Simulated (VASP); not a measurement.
# NiTeH2 (P4/mmm) in VASP: single point with PBE

Aim: the single point of NiTeH2 with PBE.

All numbers are computed with VASP 6.6.1; they aren't measurements. Logs are shortened: lines on timing, memory, paths and dates and some standing lists are left out, and cuts for length are marked.

## Step 1: The cell of the first run

Symmetry: P4/mmm, No. 123, tetragonal system. The conventional cell has a = 3.091 Å, b = 3.091 Å, c = 6.489 Å, α = 90.00°, β = 90.00°, γ = 90.00°. Ni (site symmetry 4/mmm) has 8 H at 2.78 Å and 4 Ni at 3.09 Å and 2 Te at 3.24 Å within 3.7 Å. Within 3.5 Å of Te (site symmetry 4/mmm) lie 8 H at 2.67 Å and 4 Te at 3.09 Å and 2 Ni at 3.24 Å. Within 3.5 Å of H (site symmetry 4mm) lie 4 Te at 2.67 Å and 4 Ni at 2.78 Å and 6 H at 3.06 to 3.43 Å.

The cell was generated, and may not be a known phase.

## Step 2: Single point, PBE, collinear spin, ferromagnetic start

INCAR reads:

```
ALGO     = Normal         # electronic algorithm
EDIFF    = 1E-6           # SCF threshold, eV
ENCUT    = 600            # plane-wave cutoff, eV
GGA      = PE             # functional
GGA_COMPAT= False        
ISIF     = 2              # what is computed and relaxed
ISMEAR   = 0              # smearing method
ISPIN    = 2              # spin polarisation
LASPH    = True           # aspherical terms in the spheres
LCHARG   = True           # write CHGCAR
LELF     = True           # ELF
LMAXMIX  = 4              # l up to which the mixer works
LORBIT   = 11             # projections on sites
LREAL    = False          # projectors in reciprocal space
LVHAR    = True         
LWAVE    = False          # write WAVECAR
MAGMOM   = 2 0 0 0        # initial moments
NBANDS   = 21             # bands
NELM     = 200            # most SCF steps
PREC     = Accurate       # precision mode
SIGMA    = 0.1            # smearing width, eV
```

KPOINTS reads:

```
k-points
0
Gamma
  6 6 4
```

POSCAR reads:

```
NiTeH2
1.0
    3.0911692000      0.0000000000      0.0000000000
    0.0000000000      3.0911692000      0.0000000000
    0.0000000000      0.0000000000      6.4889879500
Ni Te H
1 1 2
Direct
    0.0000000000      0.0000000000      0.5000000000
    0.0000000000      0.0000000000      0.0000000000
    0.5000000000      0.5000000000      0.2358631600
    0.5000000000      0.5000000000      0.7641368400
```

Potentials or basis: VASP PAW PBE potentials, release 64 (Ni, Te, H).

Command:

```sh
$ cat potpaw_PBE.64/Ni/POTCAR potpaw_PBE.64/Te/POTCAR potpaw_PBE.64/H/POTCAR > POTCAR
$ mpirun -np 1 vasp_std > vasp.out
```

OUTCAR:

```text
EDIFF = 1E-6
   ENCUT = 600
   GGA = PE
   ISIF = 2
   ISMEAR = 0
   ISPIN = 2
   LASPH = True
   LORBIT = 11
   LREAL = False
   NELM = 200
   PREC = Accurate

 ion  position               nearest neighbor table
   1  0.000  0.000  0.500-   2 3.24   2 3.24
   2  0.000  0.000  0.000-   1 3.24   1 3.24
   3  0.500  0.500  0.236-
   4  0.500  0.500  0.764-

  LATTYP: Found a simple tetragonal cell.
 ALAT       =     3.0911692000
 C/A-ratio  =     2.0992018004

  Lattice vectors:

 A1 = (   3.0911692000,   0.0000000000,   0.0000000000)
 A2 = (   0.0000000000,   3.0911692000,   0.0000000000)
 A3 = (   0.0000000000,   0.0000000000,   6.4889879500)

Analysis of symmetry for initial positions (statically):
=====================================================================
 Subroutine PRICEL returns:
 Original cell was already a primitive cell.

 Routine SETGRP: Setting up the symmetry group for a
 simple tetragonal supercell.

 Subroutine GETGRP returns: Found 16 space group operations
 (whereof 16 operations were pure point group operations)
 out of a pool of 16 trial point group operations.

The static configuration has the point symmetry D_4h.

Analysis of symmetry for dynamics (positions and initial velocities):
=====================================================================
 Subroutine PRICEL returns:
 Original cell was already a primitive cell.

 Routine SETGRP: Setting up the symmetry group for a
 simple tetragonal supercell.

 Subroutine GETGRP returns: Found 16 space group operations
 (whereof 16 operations were pure point group operations)
 out of a pool of 16 trial point group operations.

The dynamic configuration has the point symmetry D_4h.

Analysis of structural, dynamic, and magnetic symmetry:
=====================================================================
 Subroutine PRICEL returns:
 Original cell was already a primitive cell.

 Routine SETGRP: Setting up the symmetry group for a
 simple tetragonal supercell.

 Subroutine GETGRP returns: Found 16 space group operations
 (whereof 16 operations were pure point group operations)
 out of a pool of 16 trial point group operations.

The overall configuration has the point symmetry D_4h.

 Subroutine INISYM returns: Found 16 space group operations
 (whereof 16 operations are pure point group operations),
 and found     1 'primitive' translations

----------------------------------------------------------------------------------------

                                     Primitive cell

  volume of cell :      62.0044

  direct lattice vectors                    reciprocal lattice vectors
     3.091169200  0.000000000  0.000000000     0.323502188  0.000000000  0.000000000
     0.000000000  3.091169200  0.000000000     0.000000000  0.323502188  0.000000000
     0.000000000  0.000000000  6.488987950     0.000000000  0.000000000  0.154107236

  length of vectors
     3.091169200  3.091169200  6.488987950     0.323502188  0.323502188  0.154107236

  position of ions in fractional coordinates (direct lattice)
     0.000000000  0.000000000  0.500000000
     0.000000000  0.000000000  0.000000000
     0.500000000  0.500000000  0.235863160
     0.500000000  0.500000000  0.764136840

  ion indices of the primitive-cell ions
   primitive index   ion index
                 1           1
                 2           2
                 3           3
                 4           4

----------------------------------------------------------------------------------------

 KPOINTS: k-points

Automatic generation of k-mesh.
 Grid dimensions read from file:
 generate k-points for:    6    6    4

 Generating k-lattice:

  Cartesian coordinates                     Fractional coordinates (reciprocal lattice)
     0.053917031  0.000000000  0.000000000     0.166666667  0.000000000  0.000000000
     0.000000000  0.053917031  0.000000000     0.000000000  0.166666667  0.000000000
     0.000000000  0.000000000  0.038526809     0.000000000  0.000000000  0.250000000

  Length of vectors
     0.053917031  0.053917031  0.038526809

  Shift w.r.t. Gamma in fractional coordinates (k-lattice)
     0.000000000  0.000000000  0.000000000

 Subroutine IBZKPT returns following result:
 ===========================================

 Found     30 irreducible k-points:

 Following reciprocal coordinates:
            Coordinates               Weight
  0.000000  0.000000  0.000000      1.000000
  0.166667  0.000000  0.000000      4.000000
  0.333333  0.000000  0.000000      4.000000
  0.500000  0.000000  0.000000      2.000000
  0.166667  0.166667  0.000000      4.000000
  0.333333  0.166667  0.000000      8.000000
[... 16 lines left out ...]
  0.333333  0.000000  0.500000      4.000000
  0.500000  0.000000  0.500000      2.000000
 [... further k-points ...]
   k-points           NKPTS =     30   k-points in BZ     NKDIM =     30   number of bands    NBANDS=     21
   number of dos      NEDOS =    301   number of ions     NIONS =      4
   total plane-waves  NPLWV =  42336
   dimension x,y,z NGX =    28 NGY =   28 NGZ =   54
   dimension x,y,z NGXF=    56 NGYF=   56 NGZF=  108
   ions per type =               1   1   2
   NGX,Y,Z   is equivalent  to a cutoff of  15.06, 15.06, 13.83 a.u.
   NGXF,Y,Z  is equivalent  to a cutoff of  30.12, 30.12, 27.67 a.u.
 SYSTEM =  unknown system
   PREC   = accura    normal or accurate (medium, high low for compatibility)
   ISTART =      0    job   : 0-new  1-cont  2-samecut
   ICHARG =      2    charge: 1-file 2-atom 10-const
   ISPIN  =      2    spin polarized calculation?
   LNONCOLLINEAR =      F non collinear calculations
   LSORBIT =      F    spin-orbit coupling
   LASPH  =      T    aspherical Exc in radial PAW
   ENCUT  =  600.0 eV  44.10 Ry    6.64 a.u.   6.17  6.17 12.96*2*pi/ulx,y,z
   NELM   =    200;   NELMIN=  2; NELMDL= -5     # of ELM steps
   EDIFF  = 0.1E-05   stopping-criterion for ELM
   LREAL  =      F    real-space projection
   EDIFFG = 0.1E-04   stopping-criterion for IOM
   NSW    =      0    number of steps for IOM
   IBRION =     -1    ionic relax: 0-MD 1-quasi-New 2-CG
   NFREE  =      0    steps in history (QN), initial steepest desc. (CG)
   ISIF   =      2    stress and relaxation
   ISYM   =      2    0-nonsym 1-usesym 2-fastsym
   POTIM  = 0.5000    time-step for ionic-motion
   TEBEG  =    0.0;   TEEND  =   0.0 temperature during run
   PSTRESS=    0.0 pullay stress
   NELECT =      18.0000    total number of electrons
   NUPDOWN=      -1.0000    fix difference up-down
   EMIN   =  10.00;   EMAX   =-10.00  energy-range for DOS
   EFERMI =   0.00;   METHOD = LEGACY
   ISMEAR =     0;   SIGMA  =   0.10  broadening in eV -4-tet -1-fermi 0-gaus
   EFERMI_NEDOS =   21; number of points for ismear=-14 and -15
   IALGO  =     38    algorithm
   IMIX   =      4    mixing-type and parameters
     AMIX     =   0.40;   BMIX     =  1.00
     AMIX_MAG =   1.60;   BMIX_MAG =  1.00
  volume/ion in A,a.u.               =      15.50       104.61
  Fermi-wavevector in a.u.,A,eV,Ry     =   1.083989  2.048442 15.987279  1.175032
  Thomas-Fermi vector in A             =   2.220068
   LORBIT       =     11    0 simple, 1 ext, 2 COOP (PROOUT), +10 PAW based schemes
   GGA     = PE    functional components
   LHFCALC =     F    Hartree Fock is set to
   AEXX    =    0.0000 exact exchange contribution
   IVDW    =     0    specifies the selected vdW correction
   LEPSILON=     F    determine dielectric tensor
   LRPA    =     F    only Hartree local field effects (RPA)
 spin polarized calculation
 Gauss-broadening in eV      SIGMA  =   0.10
  energy-cutoff  :      600.00
  volume of cell :       62.00
 maximum number of plane-waves:      2096
 NGX is ok and might be reduce to    28
   NGX = 13   NGY = 13   NGZ = 25

 number of electron      18.0000001 magnetization       0.6285686

 Free energy of the ion-electron system (eV)
  ---------------------------------------------------
  ext. energy  EPLUGINS =         0.00000000
  ---------------------------------------------------
  free energy    TOTEN  =       -10.22078657 eV

  energy without entropy =      -10.20132770  energy(sigma->0) =      -10.21105713

 E-fermi :   4.2446     XC(G=0):  -9.6249

 val. band max:        4.2445074437   @ k =   0.5000   0.0000   0.2500
 cond. band min:       4.2480688426   @ k =   0.5000   0.0000   0.0000
 fundamental gap:      0.0035613988
 Fermi energy:         4.2445868271

 spin component 1

 k-point     1 :       0.0000    0.0000    0.0000
  band No.  band energies     occupation
      1      -9.3032      1.00000
      2      -1.7483      1.00000
      3       0.0391      1.00000
      4       2.7515      1.00000
      5       2.8591      1.00000
      6       3.3899      1.00000
[... 13 lines left out ...]
     20      17.1140      0.00000
     21      17.9388      0.00000
[... 529 lines left out ...]
 k-point    24 :       0.5000    0.0000    0.5000
  band No.  band energies     occupation
      1      -6.9458      1.00000
      2      -2.6141      1.00000
      3       1.1122      1.00000
      4       1.1891      1.00000
      5       2.7297      1.00000
      6       2.8210      1.00000
[... 13 lines left out ...]
     20      18.5363      0.00000
     21      19.4643      0.00000

 [... further k-points ...]

 spin component 2

 k-point     1 :       0.0000    0.0000    0.0000
  band No.  band energies     occupation
      1      -9.3048      1.00000
      2      -1.7630      1.00000
      3       0.0575      1.00000
      4       3.2374      1.00000
      5       3.5802      1.00000
      6       3.9499      0.99998
[... 13 lines left out ...]
     20      17.1003      0.00000
     21      17.9467      0.00000
[... 529 lines left out ...]
 k-point    24 :       0.5000    0.0000    0.5000
  band No.  band energies     occupation
      1      -6.9541      1.00000
      2      -2.5984      1.00000
      3       1.1508      1.00000
      4       1.1848      1.00000
      5       3.1805      1.00000
      6       3.2779      1.00000
[... 13 lines left out ...]
     20      18.5407      0.00000
     21      19.4895      0.00000

 [... further k-points ...]
[... 5 lines left out ...]
  --------------------------------------------------------------------------------------
  -------------------------------------------------------------------------------------
  Total       -3.4463368     -3.4463368     -6.1929051      0.0000000      0.0000000      0.0000000
  in kB      -89.0524298    -89.0524298   -160.0230280      0.0000000      0.0000000      0.0000000
  external PRESSURE =    -112.7092959 kB  Pullay stress =       0.0000000 kB

 VOLUME and BASIS-vectors are now :
 -----------------------------------------------------------------------------
  energy-cutoff  :      600.00
  volume of cell :       62.00
      direct lattice vectors                 reciprocal lattice vectors
     3.091169200  0.000000000  0.000000000     0.323502188  0.000000000  0.000000000
     0.000000000  3.091169200  0.000000000     0.000000000  0.323502188  0.000000000
     0.000000000  0.000000000  6.488987950     0.000000000  0.000000000  0.154107236

 POSITION                                       TOTAL-FORCE (eV/Angst)
 -----------------------------------------------------------------------------------
      0.00000      0.00000      3.24449         0.000000      0.000000      0.000000
      0.00000      0.00000      0.00000         0.000000      0.000000      0.000000
      1.54558      1.54558      1.53051        -0.000000     -0.000000      0.615113
      1.54558      1.54558      4.95847         0.000000      0.000000     -0.615113
 -----------------------------------------------------------------------------------
    total drift:                               -0.000000     -0.000000      0.000000

  FREE ENERGIE OF THE ION-ELECTRON SYSTEM (eV)
  ---------------------------------------------------
  free  energy   TOTEN  =       -10.2207865673 eV

  energy  without entropy=      -10.2013276993  energy(sigma->0) =      -10.21105713

 total charge

# of ion       s       p       d       tot
------------------------------------------
    1        0.261   0.109   8.339   8.709
    2        1.453   1.671   0.069   3.193
    3        0.389   0.006   0.000   0.395
    4        0.389   0.006   0.000   0.395
--------------------------------------------------
tot          2.492   1.792   8.408  12.692

 magnetization (x)

# of ion       s       p       d       tot
------------------------------------------
    1       -0.000  -0.001   0.657   0.656
    2        0.001  -0.008   0.000  -0.007
    3        0.002  -0.000   0.000   0.002
    4        0.002  -0.000   0.000   0.002
--------------------------------------------------
tot          0.004  -0.009   0.658   0.653
```

Run time: 3.5 min. Hardware: 1 thread of Intel Xeon (Emerald Rapids), shared host; peak memory 0.27 GiB.

Results:

- Free energy: -10.2208 eV
- Pressure: -11.3 GPa
- Largest force: 0.615 eV/Å
- Net moment: 0.63 μB per cell
- Site moments: Ni +0.66; Te -0.01; H +0.00 μB
- Valence electrons inside the program's atomic spheres: Ni 8.71; Te 3.19; H 0.40

Forces on the atoms (eV/Å):
```
Ni   0.000  0.000  0.000
Te   0.000  0.000  0.000
H    0.000  0.000  0.615
H    0.000  0.000 -0.615
```

Caveat: the stress differs along the axes, from -16 to -9 GPa; spin-orbit coupling is left out, which moves the levels of the heavy elements; a cell with one magnetic atom can't hold antiferromagnetic order, which such compounds often take.
